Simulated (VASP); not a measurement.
# MgO2 (Pa-3) in VASP: a series of runs, part 2 of 2

VASP 6.6.1. Earlier steps stand in the parts before.

**4. Single point, PBEsol**

This run uses another cell than the first one, of 9.38 Å³/atom.

INCAR

```
  ALGO = Normal
  EDIFF = 1E-6
  ENCUT = 600
  GGA = PS
  GGA_COMPAT = F
  ISIF = 2
  ISMEAR = -1
  LASPH = T
  LCHARG = F
  LREAL = F
  LWAVE = F
  NBANDS = 40
  NELM = 120
  PREC = Accurate
  SIGMA = 0.02
```

KPOINTS

```
k-points
0
Gamma
  6 6 6
```

POSCAR

```
MgO2
1.0
    4.8286124700      0.0000000000      0.0000000000
    0.0000000000      4.8286124700      0.0000000000
    0.0000000000      0.0000000000      4.8286124700
Mg O
4 8
Direct
    0.0000000000      0.0000000000      0.0000000000
    0.5000000000      0.0000000000      0.5000000000
    0.5000000000      0.5000000000      0.0000000000
    0.0000000000      0.5000000000      0.5000000000
    0.5894244400      0.9105755600      0.0894244400
    0.9105755600      0.0894244400      0.5894244400
    0.0894244400      0.5894244400      0.9105755600
    0.4105755600      0.4105755600      0.4105755600
    0.5894244400      0.5894244400      0.5894244400
    0.9105755600      0.4105755600      0.0894244400
    0.0894244400      0.9105755600      0.4105755600
    0.4105755600      0.0894244400      0.9105755600
```

Potentials or basis: VASP PAW PBE potentials, release 64 (Mg, O).

Started as:

```sh
$ cat potpaw_PBE.64/Mg/POTCAR potpaw_PBE.64/O/POTCAR > POTCAR
$ mpirun -np 1 vasp_std > vasp.out
```

OUTCAR:

```text
EDIFF = 1E-6
   ENCUT = 600
   GGA = PS
   ISIF = 2
   ISMEAR = -1
   LASPH = T
   LREAL = F
   NELM = 120
   PREC = Accurate

 ion  position               nearest neighbor table
   1  0.000  0.000  0.000-   5 2.07   6 2.07   7 2.07  10 2.07  11 2.07  12 2.07   2 3.41   3 3.41
                             4 3.41   2 3.41   4 3.41   3 3.41   4 3.41   4 3.41   2 3.41   3 3.41
   2  0.500  0.000  0.500-   5 2.07   6 2.07   8 2.07   9 2.07  11 2.07  12 2.07   1 3.41   3 3.41
                             4 3.41   1 3.41   3 3.41   3 3.41   4 3.41   3 3.41   1 3.41   4 3.41
   3  0.500  0.500  0.000-   5 2.07   7 2.07   8 2.07   9 2.07  10 2.07  12 2.07   1 3.41   2 3.41
                             4 3.41   2 3.41   4 3.41   1 3.41   2 3.41   2 3.41   1 3.41   4 3.41
   4  0.000  0.500  0.500-   6 2.07   7 2.07   8 2.07   9 2.07  10 2.07  11 2.07   1 3.41   2 3.41
                             3 3.41   1 3.41   3 3.41   1 3.41   2 3.41   1 3.41   2 3.41   3 3.41
   5  0.589  0.911  0.089-  12 1.50   2 2.07   3 2.07   1 2.07
   6  0.911  0.089  0.589-  11 1.50   2 2.07   4 2.07   1 2.07
   7  0.089  0.589  0.911-  10 1.50   3 2.07   4 2.07   1 2.07
[... 1249 lines left out ...]
------------------------ aborting loop because EDIFF is reached ----------------------------------------

  FORCE on cell =-STRESS in cart. coord.  units (eV):
  Direction    XX          YY          ZZ          XY          YZ          ZX
  --------------------------------------------------------------------------------------
  -------------------------------------------------------------------------------------
  Total        0.0893578      0.0893578      0.0893578      0.0000000      0.0000000      0.0000000
  in kB        1.2716748      1.2716748      1.2716748      0.0000000      0.0000000      0.0000000
  external PRESSURE =       1.2716748 kB  Pullay stress =       0.0000000 kB

 VOLUME and BASIS-vectors are now :
 -----------------------------------------------------------------------------
  energy-cutoff  :      600.00
  volume of cell :      112.58
      direct lattice vectors                 reciprocal lattice vectors
     4.828612470  0.000000000  0.000000000     0.207098831  0.000000000  0.000000000
     0.000000000  4.828612470  0.000000000     0.000000000  0.207098831  0.000000000
     0.000000000  0.000000000  4.828612470     0.000000000  0.000000000  0.207098831

 POSITION                                       TOTAL-FORCE (eV/Angst)
 -----------------------------------------------------------------------------------
      0.00000      0.00000      0.00000        -0.000000      0.000000      0.000000
      2.41431      0.00000      2.41431        -0.000000      0.000000      0.000000
      2.41431      2.41431      0.00000        -0.000000      0.000000      0.000000
      0.00000      2.41431      2.41431        -0.000000      0.000000      0.000000
      2.84610      4.39682      0.43180        -0.109061      0.109061     -0.109061
      4.39682      0.43180      2.84610         0.109061     -0.109061     -0.109061
      0.43180      2.84610      4.39682        -0.109061     -0.109061      0.109061
      1.98251      1.98251      1.98251         0.109061      0.109061      0.109061
      2.84610      2.84610      2.84610        -0.109061     -0.109061     -0.109061
      4.39682      1.98251      0.43180         0.109061      0.109061     -0.109061
      0.43180      4.39682      1.98251        -0.109061      0.109061      0.109061
      1.98251      0.43180      4.39682         0.109061     -0.109061      0.109061
 -----------------------------------------------------------------------------------
    total drift:                                0.000000      0.000000      0.000000

  FREE ENERGIE OF THE ION-ELECTRON SYSTEM (eV)
  ---------------------------------------------------
  free  energy   TOTEN  =       -69.8068017229 eV

  energy  without entropy=      -69.8068017228  energy(sigma->0) =      -69.80680172
```

OSZICAR:

```text
N       E                     dE             d eps       ncg     rms          rms(c)
DAV:   1     0.330174799602E+03    0.33017E+03   -0.32220E+04  1952   0.148E+03
DAV:   2    -0.530932801204E+02   -0.38327E+03   -0.37225E+03  2368   0.303E+02
DAV:   3    -0.743765882167E+02   -0.21283E+02   -0.21128E+02  2416   0.747E+01
DAV:   4    -0.745379835210E+02   -0.16140E+00   -0.16125E+00  2312   0.709E+00
DAV:   5    -0.745391581165E+02   -0.11746E-02   -0.11745E-02  2280   0.582E-01    0.160E+01
DAV:   6    -0.703338676480E+02    0.42053E+01   -0.91009E+00  2264   0.147E+01    0.732E+00
DAV:   7    -0.698577704508E+02    0.47610E+00   -0.88649E-01  2248   0.510E+00    0.322E+00
DAV:   8    -0.698055570732E+02    0.52213E-01   -0.15521E-01  2144   0.274E+00    0.398E-01
DAV:   9    -0.698069214394E+02   -0.13644E-02   -0.24791E-02  2304   0.787E-01    0.218E-01
DAV:  10    -0.698067623271E+02    0.15911E-03   -0.27710E-03  2280   0.278E-01    0.444E-02
DAV:  11    -0.698068090308E+02   -0.46704E-04   -0.11452E-04  2368   0.650E-02    0.233E-02
DAV:  12    -0.698068013949E+02    0.76359E-05   -0.49191E-05  2296   0.351E-02    0.316E-03
DAV:  13    -0.698068017229E+02   -0.32799E-06   -0.61313E-07  1416   0.449E-03
   1 F= -.69806802E+02 E0= -.69806802E+02  d E =-.670795E-11
```

Wall time 2.2 min (1 thread of Intel Xeon 8481C, shared host); peak memory 0.29 GiB.

Results:

| Property | Result |
| --- | --- |
| Free energy | -69.8068 eV |
| Pressure | 0.1 GPa |
| Largest force | 0.189 eV/Å |
| Band gap on the k mesh | 3.85 eV (least direct gap 3.98 eV) |

Forces in eV/Å, atoms in the order of the input:
```
Mg   0.000  0.000  0.000
Mg   0.000  0.000  0.000
Mg   0.000  0.000  0.000
Mg   0.000  0.000  0.000
O   -0.109  0.109 -0.109
O    0.109 -0.109 -0.109
O   -0.109 -0.109  0.109
O    0.109  0.109  0.109
O   -0.109 -0.109 -0.109
O    0.109  0.109 -0.109
O   -0.109  0.109  0.109
O    0.109 -0.109  0.109
```

Caveat: the PAW data sets were made with another functional, which shifts forces and pressure a little.

**5. Summary**

```tsv
level	potentials or basis	cell	k mesh	cutoff (eV)	smearing	gap on the mesh (eV)	pressure (GPa)	largest force (eV/Å)
r2SCAN+D4	VASP PAW PBE potentials, release 64 (Mg_sv, O)	a = 4.892 Å, 12 atoms	6 × 6 × 6	660	fermi-dirac 0.05 eV	4.39	-6.1	0.26
PBEsol	VASP PAW PBE potentials, release 64 (Mg, O)	a = 4.829 Å, 12 atoms	2 × 2 × 2	600	gaussian 0.01 eV	3.91	0.2	0.19
PBEsol	VASP PAW PBE potentials, release 64 (Mg, O)	a = 4.829 Å, 12 atoms	6 × 6 × 6	600	fermi-dirac 0.02 eV	3.85	0.1	0.19
```

Alike in all rows: task single point; no spin polarisation.

Caveats: some runs use coarse meshes; the PAW data sets were made with another functional, which shifts forces and pressure a little; the cell stands under tension (at least some runs).

Total energies depend on the potentials used, so only differences within one code and one set of settings carry meaning.
